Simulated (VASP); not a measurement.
# Sc2Si3Se (P6mm) in VASP: a series of runs

Runs on Sc2Si3Se. Level: PBE. Tasks: single point, relaxation of cell and atoms.

Program: VASP 6.6.1. These are calculated values, not measurements. Logs are shortened: lines on timing, memory, paths and dates and some standing lists are left out, and cuts for length are marked.

### 1 The cell of the first run

Symmetry: P6mm, No. 183, hexagonal system. Conventional cell: a = 5.601 Å, b = 5.601 Å, c = 4.137 Å, α = 90.00°, β = 90.00°, γ = 120.00°. Sc (site symmetry 3m) has 6 Si at 2.62 to 2.63 Å and 3 Sc at 3.23 Å and 3 Se at 3.47 Å within 3.5 Å. Within 3.5 Å of Si (site symmetry 2mm) lie 4 Sc at 2.62 to 2.63 Å and 4 Si at 2.80 Å and 2 Se at 2.92 Å. Se (site symmetry 6mm) has 6 Si at 2.92 Å and 6 Sc at 3.47 Å within 3.8 Å.

The cell was generated, and may not be a known phase.

### 2 Single point, PBE

INCAR reads:

```
SYSTEM = Sc2Si3Se
PREC = Accurate
ENCUT = 520
EDIFF = 1E-6
ISMEAR = 0
SIGMA = 0.1
LREAL = .FALSE.
LASPH = .TRUE.
NELM = 60
ALGO = Normal
ISIF = 2
LWAVE = .FALSE.
LCHARG = .FALSE.
GGA = PE
NBANDS = 29
```

KPOINTS reads:

```
regular mesh
0
G
  6 6 4
  0 0 0
```

POSCAR reads:

```
Sc2Si3Se
1.0
    5.6009775200      0.0000000000      0.0000000000
   -2.8004887600      4.8505888200      0.0000000000
    0.0000000000      0.0000000000      4.1367789900
Sc Si Se
2 3 1
Direct
    0.6666666700      0.3333333300      0.4961477200
    0.3333333300      0.6666666700      0.4961477200
    0.0000000000      0.5000000000      0.9950230700
    0.5000000000      0.0000000000      0.9950230700
    0.5000000000      0.5000000000      0.9950230700
    0.0000000000      0.0000000000      0.1926302600
```

Potentials or basis: VASP PAW PBE potentials, release 64 (Sc_sv, Si, Se).

The run is started by

```console
$ cat potpaw_PBE.64/Sc_sv/POTCAR potpaw_PBE.64/Si/POTCAR potpaw_PBE.64/Se/POTCAR > POTCAR
$ mpirun -np 1 vasp_std > vasp.out
```

OUTCAR:

```text
SYSTEM = Sc2Si3Se
   PREC = Accurate
   ENCUT = 520
   EDIFF = 1E-6
   ISMEAR = 0
   LREAL = .FALSE.
   LASPH = .TRUE.
   NELM = 60
   ISIF = 2
   GGA = PE

 ion  position               nearest neighbor table
   1  0.667  0.333  0.496-   3 2.62   4 2.62   5 2.62   3 2.63   4 2.63   5 2.63   2 3.23   2 3.23
                             2 3.23
   2  0.333  0.667  0.496-   3 2.62   4 2.62   5 2.62   3 2.63   4 2.63   5 2.63   1 3.23   1 3.23
                             1 3.23
   3  0.000  0.500  0.995-   1 2.62   2 2.62   1 2.63   2 2.63   5 2.80   5 2.80   4 2.80   4 2.80
                             6 2.92   6 2.92
   4  0.500  0.000  0.995-   1 2.62   2 2.62   1 2.63   2 2.63   3 2.80   5 2.80   5 2.80   3 2.80
                             6 2.92   6 2.92
   5  0.500  0.500  0.995-   1 2.62   2 2.62   1 2.63   2 2.63   3 2.80   3 2.80   4 2.80   4 2.80
                             6 2.92   6 2.92
   6  0.000  0.000  0.193-   4 2.92   4 2.92   5 2.92   3 2.92   3 2.92   5 2.92

  LATTYP: Found a hexagonal cell.
 ALAT       =     5.6009775200
 C/A-ratio  =     0.7385816092

  Lattice vectors:

 A1 = (   5.6009775200,   0.0000000000,   0.0000000000)
 A2 = (  -2.8004887600,   4.8505888200,   0.0000000000)
 A3 = (   0.0000000000,   0.0000000000,   4.1367789900)

Analysis of symmetry for initial positions (statically):
=====================================================================
 Subroutine PRICEL returns:
 Original cell was already a primitive cell.

 Routine SETGRP: Setting up the symmetry group for a
 hexagonal supercell.

 Subroutine GETGRP returns: Found 12 space group operations
 (whereof 12 operations were pure point group operations)
 out of a pool of 24 trial point group operations.

The static configuration has the point symmetry C_6v.

Analysis of symmetry for dynamics (positions and initial velocities):
=====================================================================
 Subroutine PRICEL returns:
 Original cell was already a primitive cell.

 Routine SETGRP: Setting up the symmetry group for a
 hexagonal supercell.

 Subroutine GETGRP returns: Found 12 space group operations
 (whereof 12 operations were pure point group operations)
 out of a pool of 24 trial point group operations.

The dynamic configuration has the point symmetry C_6v.

 Subroutine INISYM returns: Found 12 space group operations
 (whereof 12 operations are pure point group operations),
 and found     1 'primitive' translations

----------------------------------------------------------------------------------------

                                     Primitive cell

  volume of cell :     112.3882

  direct lattice vectors                    reciprocal lattice vectors
     5.600977520  0.000000000  0.000000000     0.178540263  0.103080269  0.000000000
    -2.800488760  4.850588820  0.000000000     0.000000000  0.206160538  0.000000000
     0.000000000  0.000000000  4.136778990     0.000000000  0.000000000  0.241733968

  length of vectors
     5.600977520  5.600977521  4.136778990     0.206160538  0.206160538  0.241733968

  position of ions in fractional coordinates (direct lattice)
     0.666666670  0.333333330  0.496147720
     0.333333330  0.666666670  0.496147720
     1.000000000  0.500000000  0.995023070
     0.500000000  0.000000000  0.995023070
     0.500000000  0.500000000  0.995023070
     0.000000000  0.000000000  0.192630260

  ion indices of the primitive-cell ions
   primitive index   ion index
                 1           1
                 2           2
                 3           3
                 4           4
                 5           5
                 6           6

----------------------------------------------------------------------------------------

 KPOINTS: regular mesh

Automatic generation of k-mesh.
 Grid dimensions read from file:
 generate k-points for:    6    6    4

 Generating k-lattice:

  Cartesian coordinates                     Fractional coordinates (reciprocal lattice)
     0.029756711  0.017180045  0.000000000     0.166666667 -0.000000000  0.000000000
     0.000000000  0.034360090  0.000000000     0.000000000  0.166666667  0.000000000
     0.000000000  0.000000000  0.060433492     0.000000000  0.000000000  0.250000000

  Length of vectors
     0.034360090  0.034360090  0.060433492

  Shift w.r.t. Gamma in fractional coordinates (k-lattice)
     0.000000000  0.000000000  0.000000000

 Subroutine IBZKPT returns following result:
 ===========================================

 Found     21 irreducible k-points:

 Following reciprocal coordinates:
            Coordinates               Weight
  0.000000  0.000000  0.000000      1.000000
  0.166667  0.000000  0.000000      6.000000
  0.333333  0.000000  0.000000      6.000000
  0.500000  0.000000  0.000000      3.000000
  0.166667  0.166667  0.000000      6.000000
  0.333333  0.166667  0.000000     12.000000
[... 13 lines left out ...]
  0.333333  0.166667  0.500000     12.000000
  0.333333  0.333333  0.500000      2.000000
   k-points           NKPTS =     21   k-points in BZ     NKDIM =     21   number of bands    NBANDS=     29
   number of dos      NEDOS =    301   number of ions     NIONS =      6
   total plane-waves  NPLWV =  56448
   dimension x,y,z NGX =    42 NGY =   42 NGZ =   32
   dimension x,y,z NGXF=    84 NGYF=   84 NGZF=   64
   ions per type =               2   3   1
   NGX,Y,Z   is equivalent  to a cutoff of  12.47, 12.47, 12.86 a.u.
   NGXF,Y,Z  is equivalent  to a cutoff of  24.93, 24.93, 25.72 a.u.
 SYSTEM =  Sc2Si3Se
   PREC   = accura    normal or accurate (medium, high low for compatibility)
   ISTART =      0    job   : 0-new  1-cont  2-samecut
   ICHARG =      2    charge: 1-file 2-atom 10-const
   ISPIN  =      1    spin polarized calculation?
   LNONCOLLINEAR =      F non collinear calculations
   LSORBIT =      F    spin-orbit coupling
   LASPH  =      T    aspherical Exc in radial PAW
   ENCUT  =  520.0 eV  38.22 Ry    6.18 a.u.  10.41 10.41  7.69*2*pi/ulx,y,z
   NELM   =     60;   NELMIN=  2; NELMDL= -5     # of ELM steps
   EDIFF  = 0.1E-05   stopping-criterion for ELM
   LREAL  =      F    real-space projection
   EDIFFG = 0.1E-04   stopping-criterion for IOM
   NSW    =      0    number of steps for IOM
   IBRION =     -1    ionic relax: 0-MD 1-quasi-New 2-CG
   NFREE  =      0    steps in history (QN), initial steepest desc. (CG)
   ISIF   =      2    stress and relaxation
   ISYM   =      2    0-nonsym 1-usesym 2-fastsym
   POTIM  = 0.5000    time-step for ionic-motion
   TEBEG  =    0.0;   TEEND  =   0.0 temperature during run
   PSTRESS=    0.0 pullay stress
   NELECT =      40.0000    total number of electrons
   NUPDOWN=      -1.0000    fix difference up-down
   EMIN   =  10.00;   EMAX   =-10.00  energy-range for DOS
   EFERMI =   0.00;   METHOD = LEGACY
   ISMEAR =     0;   SIGMA  =   0.10  broadening in eV -4-tet -1-fermi 0-gaus
   EFERMI_NEDOS =   21; number of points for ismear=-14 and -15
   IALGO  =     38    algorithm
   IMIX   =      4    mixing-type and parameters
     AMIX     =   0.40;   BMIX     =  1.00
     AMIX_MAG =   1.60;   BMIX_MAG =  1.00
  volume/ion in A,a.u.               =      18.73       126.41
  Fermi-wavevector in a.u.,A,eV,Ry     =   1.160169  2.192402 18.313337  1.345992
  Thomas-Fermi vector in A             =   2.296754
   LORBIT       =      0    0 simple, 1 ext, 2 COOP (PROOUT), +10 PAW based schemes
   GGA     = PE    functional components
   LHFCALC =     F    Hartree Fock is set to
   AEXX    =    0.0000 exact exchange contribution
   IVDW    =     0    specifies the selected vdW correction
   LEPSILON=     F    determine dielectric tensor
   LRPA    =     F    only Hartree local field effects (RPA)
 non-spin polarized calculation
 Gauss-broadening in eV      SIGMA  =   0.10
  energy-cutoff  :      520.00
  volume of cell :      112.39
 maximum number of plane-waves:      3052
 NGX is ok and might be reduce to    42

 number of electron      39.9999995 magnetization

 Free energy of the ion-electron system (eV)
  ---------------------------------------------------
  ext. energy  EPLUGINS =         0.00000000
  ---------------------------------------------------
  free energy    TOTEN  =       -33.23560278 eV

  energy without entropy =      -33.22446216  energy(sigma->0) =      -33.23003247

 E-fermi :   5.8850     XC(G=0): -10.3726

 val. band max:        5.8646848517   @ k =   0.1667   0.1667   0.5000
 cond. band min:       5.9522835914   @ k =   0.1667   0.0000   0.5000
 fundamental gap:      0.0875987396
 Fermi energy:         5.8850474333

 k-point     1 :       0.0000    0.0000    0.0000
  band No.  band energies     occupation
      1     -42.7404      2.00000
      2     -42.7036      2.00000
      3     -21.5166      2.00000
      4     -21.5166      2.00000
      5     -21.4920      2.00000
      6     -21.4384      2.00000
[... 21 lines left out ...]
     28       8.9289      0.00000
     29      10.8891      0.00000

 k-point     2 :       0.1667    0.0000    0.0000
  band No.  band energies     occupation
      1     -42.7382      2.00000
      2     -42.7058      2.00000
      3     -21.5201      2.00000
      4     -21.5079      2.00000
      5     -21.4888      2.00000
      6     -21.4415      2.00000
[... 21 lines left out ...]
     28       9.1441      0.00000
     29      10.6723      0.00000

 k-point     3 :       0.3333    0.0000    0.0000
  band No.  band energies     occupation
      1     -42.7327      2.00000
      2     -42.7114      2.00000
      3     -21.5268      2.00000
      4     -21.4868      2.00000
      5     -21.4806      2.00000
      6     -21.4497      2.00000
[... 542 lines left out ...]
      5     -21.4965      2.00000
      6     -21.4595      2.00000
[... 21 lines left out ...]
     28       9.5715      0.00000
     29       9.7747      0.00000

 k-point    21 :       0.3333    0.3333    0.5000
  band No.  band energies     occupation
      1     -42.7206      2.00000
      2     -42.7206      2.00000
      3     -21.5304      2.00000
      4     -21.5081      2.00000
      5     -21.5081      2.00000
      6     -21.4247      2.00000
[... 21 lines left out ...]
     28       9.2960      0.00000
     29       9.2960      0.00000

------------------------ aborting loop because EDIFF is reached ----------------------------------------

  FORCE on cell =-STRESS in cart. coord.  units (eV):
  Direction    XX          YY          ZZ          XY          YZ          ZX
  --------------------------------------------------------------------------------------
  -------------------------------------------------------------------------------------
  Total        2.8338152      2.8338152     13.3787688      0.0000000      0.0000000      0.0000000
  in kB       40.3981517     40.3981517    190.7243396      0.0000000      0.0000000      0.0000000
  external PRESSURE =      90.5068810 kB  Pullay stress =       0.0000000 kB

 VOLUME and BASIS-vectors are now :
 -----------------------------------------------------------------------------
  energy-cutoff  :      520.00
  volume of cell :      112.39
      direct lattice vectors                 reciprocal lattice vectors
     5.600977520  0.000000000  0.000000000     0.178540263  0.103080269  0.000000000
    -2.800488760  4.850588820  0.000000000     0.000000000  0.206160538  0.000000000
     0.000000000  0.000000000  4.136778990     0.000000000  0.000000000  0.241733968

 POSITION                                       TOTAL-FORCE (eV/Angst)
 -----------------------------------------------------------------------------------
      2.80049      1.61686      2.05245         0.000000     -0.000000     -0.272273
     -0.00000      3.23373      2.05245         0.000000     -0.000000     -0.272273
     -1.40024      2.42529      4.11619        -0.000000     -0.000000      0.049801
      2.80049      0.00000      4.11619         0.000000      0.000000      0.049801
      1.40024      2.42529      4.11619         0.000000      0.000000      0.049801
      0.00000      0.00000      0.79687        -0.000000     -0.000000      0.395141
 -----------------------------------------------------------------------------------
    total drift:                               -0.000000     -0.000000     -0.000062

  FREE ENERGIE OF THE ION-ELECTRON SYSTEM (eV)
  ---------------------------------------------------
  free  energy   TOTEN  =       -33.2356027777 eV

  energy  without entropy=      -33.2244621626  energy(sigma->0) =      -33.23003247
```

Run time: 1.9 min. Hardware: 1 thread of Intel Xeon 8259CL, shared host; peak memory 0.26 GiB.

Results:

* Free energy: -33.2356 eV
* Pressure: 9.1 GPa
* Largest force: 0.395 eV/Å
* Band gap on the k mesh: zero (bands 20 and 21 overlap by 0.87 eV)

Forces on the atoms (eV/Å):
```
Sc   0.000  0.000 -0.272
Sc   0.000  0.000 -0.272
Si   0.000  0.000  0.050
Si   0.000  0.000  0.050
Si   0.000  0.000  0.050
Se   0.000  0.000  0.395
```

Stress tensor (GPa, compression positive):
```
 4.04  0.00  0.00
 0.00  4.04  0.00
 0.00  0.00 19.07
```

Levels at points of the mesh, in eV from the Fermi level:
```csv
k point,band 17,band 18,band 19,band 20,band 21,band 22,band 23,band 24
"(0.00, 0.00, 0.00)",-1.06,-1.06,-1.02,0.50,1.33,1.33,2.16,2.16
"(0.50, 0.00, 0.00)",-1.14,-0.99,-0.88,-0.39,-0.11,0.70,2.02,2.22
"(0.00, 0.00, 0.50)",-1.55,-0.97,-0.97,-0.37,-0.37,1.62,1.94,2.31
"(0.50, 0.00, 0.50)",-1.69,-0.99,-0.79,-0.69,-0.06,1.31,1.64,1.90
```

Caveat: the k points lie up to 0.38 Å⁻¹ apart, too coarse for converged energies and pressures of a metal.

### 3 Relaxation of cell and atoms, PBE

INCAR reads:

```
SYSTEM = Sc2Si3Se
PREC     = Accurate       ! precision mode
ENCUT    = 600            ! plane-wave cutoff, eV
EDIFF    = 1E-6           ! SCF threshold, eV
ISMEAR   = 0              ! smearing method
SIGMA    = 0.1            ! smearing width, eV
LREAL    = .False.        ! projectors in reciprocal space
LASPH    = .True.         ! aspherical terms in the spheres
NELM     = 60             ! most SCF steps
ALGO     = Normal         ! electronic algorithm
ISIF     = 3              ! what is computed and relaxed
LWAVE    = .False.        ! write WAVECAR
LCHARG   = .False.        ! write CHGCAR
GGA      = PE             ! functional
IBRION   = 2              ! ionic algorithm
NSW      = 90             ! ionic steps
EDIFFG   = -0.04          ! ionic threshold
```

KPOINTS reads:

```
regular mesh
0
Gamma
  6 6 4
  0 0 0
```

POSCAR is that of step 2.

Potentials or basis: VASP PAW PBE potentials, release 64 (Sc_sv, Si, Se).

The run is started by

```console
$ cat potpaw_PBE.64/Sc_sv/POTCAR potpaw_PBE.64/Si/POTCAR potpaw_PBE.64/Se/POTCAR > POTCAR
$ mpirun -np 1 vasp_std > vasp.out
```

It took 44 min on 1 thread of Intel Xeon 8259CL, shared host; peak memory 0.34 GiB.

Results (log left out):

```yaml
Free_energy: -34.2466 eV
Relaxed_volume: 18.84 Å³/atom
Relaxed_cell: a = 5.195 Å, b = 5.195 Å, c = 4.836 Å, α = 90.00°, β = 90.00°, γ = 120.00°
Space_group_after_relaxing_to_0.1_Å: P6/mmm (No. 191)
Energy_gained_by_relaxing: 168.4 meV/atom
Ionic_steps: 32
Pressure_after_relaxing: 0.2 GPa
Largest_force_after_relaxing: 0.006 eV/Å
Band_gap_on_the_k_mesh: zero (bands 20 and 21 overlap by 1.02 eV)
```

Forces in eV/Å, atoms in the order of the input:
```
Sc   0.000  0.000  0.006
Sc   0.000  0.000  0.006
Si   0.000  0.000 -0.005
Si   0.000  0.000 -0.005
Si   0.000  0.000 -0.005
Se   0.000  0.000  0.002
```

Stress tensor (GPa, compression positive):
```
 0.28  0.00  0.00
 0.00  0.28  0.00
 0.00  0.00 -0.07
```

Step by step:
```
step  energy change (eV)  largest force (eV/Å)  pressure (GPa)  volume (Å³)
   1              0.0000                0.3951            9.08       112.39
   2             -0.3869                0.2935           -4.92       130.27
   3             -0.4934                0.3093           -1.25       124.05
   4             -0.5404                0.4603           -0.64       122.02
   5             -0.5609                0.6295            0.21       119.67
   6             -0.5932                0.6625            0.12       119.11
   7             -0.6736                0.7560            0.04       117.38
   8             -0.7400                1.0732            0.85       113.80
   9             -0.7503                1.0546            0.86       113.70
  10             -0.7787                0.9983            0.89       113.39
  11             -0.8235                0.8999            1.04       112.78
  12             -0.8909                0.7542            1.51       111.51
  13             -0.7932                0.5072            3.36       108.83
  14             -0.9066                0.6728            1.80       110.89
  15             -0.9453                0.5060            0.72       112.27
  16             -0.9728                0.1625           -1.30       115.30
  17             -0.9733                0.1955           -1.08       114.91
  18             -0.9833                0.1603           -0.43       114.09
  19             -0.9857                0.1579            0.09       113.46
  20             -0.9867                0.1526            0.05       113.53
  21             -0.9892                0.1381           -0.08       113.75
  22             -0.9923                0.1183           -0.34       114.17
  23             -0.9931                0.1036           -0.83       115.02
  24             -0.9936                0.1036           -0.82       114.98
  25             -0.9950                0.1007           -0.74       114.87
  26             -0.9975                0.0912           -0.59       114.65
  27             -1.0005                0.0542           -0.27       114.22
  28             -0.9966                0.0445            0.43       113.35
  29             -1.0009                0.0357           -0.12       114.03
  30             -1.0030                0.0317           -0.10       113.93
  31             -1.0079                0.0220           -0.03       113.64
  32             -1.0103                0.0061            0.17       113.05
```

Final structure:
```cif
data_structure
_symmetry_space_group_name_H-M 'P 1'
_symmetry_Int_Tables_number 1
_cell_length_a 5.1955
_cell_length_b 5.1955
_cell_length_c 4.8360
_cell_angle_alpha 90.000
_cell_angle_beta 90.000
_cell_angle_gamma 120.000
_cell_volume 113.05
loop_
_atom_site_label
_atom_site_type_symbol
_atom_site_fract_x
_atom_site_fract_y
_atom_site_fract_z
_atom_site_occupancy
Sc1 Sc 0.66667 0.33333 0.44498 1
Sc2 Sc 0.33333 0.66667 0.44498 1
Si1 Si 0.00000 0.50000 0.94513 1
Si2 Si 0.50000 0.00000 0.94513 1
Si3 Si 0.50000 0.50000 0.94513 1
Se1 Se 0.00000 0.00000 0.44464 1
```

Levels at points of the mesh, in eV from the Fermi level:
```tsv
k point	band 16	band 17	band 18	band 19	band 20	band 21	band 22	band 23	band 24
(0.00, 0.00, 0.00)	-3.77	-0.95	-0.95	-0.48	-0.48	0.23	0.27	1.79	1.79
(0.50, 0.00, 0.00)	-2.44	-2.16	-1.37	-0.33	0.00	0.94	1.02	1.55	2.51
(0.00, 0.00, 0.50)	-3.52	-2.33	-2.33	-1.93	-0.37	-0.37	0.88	0.97	3.05
(0.50, 0.00, 0.50)	-2.41	-1.03	-0.23	-0.23	0.38	0.70	0.72	1.78	2.01
```

Caveat: the k points lie up to 0.32 Å⁻¹ apart in the final cell, too coarse for converged energies and pressures of a metal; a cell axis changed by over 15 % at a fixed basis, so the end point is rough.

The gap in the log of VASP goes by the Fermi energy; the results here count the filled bands.